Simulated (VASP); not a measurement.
A run of VASP 6.6.1 is set up as follows.

The input INCAR:

```
SYSTEM = Ga3Bi2N3
PREC     = Accurate       ! precision mode
ENCUT    = 600            ! plane-wave cutoff, eV
EDIFF    = 1E-6           ! SCF threshold, eV
ISMEAR   = 0              ! smearing method
SIGMA    = 0.15           ! smearing width, eV
LREAL    = .False.        ! projectors in reciprocal space
LASPH    = .True.         ! aspherical terms in the spheres
NELM     = 120            ! most SCF steps
ALGO     = Normal         ! electronic algorithm
ISIF     = 2              ! what is computed and relaxed
LWAVE    = .False.        ! write WAVECAR
LCHARG   = .False.        ! write CHGCAR
GGA      = PE             ! functional
NBANDS   = 52             ! bands
GGA_COMPAT= .False.
```

The input KPOINTS:

```
Automatic mesh
0
Gamma
  3 3 2
  0 0 0
```

The input POSCAR:

```
Ga3Bi2N3
1.0
    3.4008064057      0.0000000000      0.0000000000
    0.0000000000      3.4008064057      0.0000000000
    0.0000000000      0.0000000000     11.2472370879
Ga Bi N
3 2 3
Direct
    0.0000000000      0.0000000000      0.5000000000
    0.0000000000      0.0000000000      0.0000000000
    0.5000000000      0.5000000000      0.5000000000
    0.5000000000      0.0000000000      0.7753388867
    0.0000000000      0.5000000000      0.2246611133
    0.0000000000      0.5000000000      0.7064933426
    0.5000000000      0.0000000000      0.2935066574
    0.5000000000      0.5000000000      0.0000000000
```

Potentials or basis: VASP PAW PBE potentials, release 64 (Ga_d, Bi_d, N).

Launch:

```sh
$ cat potpaw_PBE.64/Ga_d/POTCAR potpaw_PBE.64/Bi_d/POTCAR potpaw_PBE.64/N/POTCAR > POTCAR
$ mpirun -np 1 vasp_std > vasp.out
```

Problem. Estimate the band gap on the k mesh.

Solution. Zero (bands 42 and 43 overlap by 1.13 eV).

Problem. What does it give for the pressure?

Solution. 0.0 GPa.

Forces on the atoms (eV/Å):
```
Ga   0.000  0.000  0.000
Ga   0.000  0.000  0.000
Ga   0.000  0.000  0.000
Bi   0.000  0.000 -0.012
Bi   0.000  0.000  0.012
N    0.000  0.000  0.002
N    0.000  0.000 -0.002
N    0.000  0.000  0.000
```

Caveat: the k points lie up to 0.62 Å⁻¹ apart, too coarse for converged energies and pressures of a metal; spin-orbit coupling is left out, which moves the levels of the heavy elements.

Run time: the PBE single point behind this (8 atoms in its input) needed 2 min (wall time) on one MPI rank of Intel Xeon 8481C. The host was shared with other jobs.
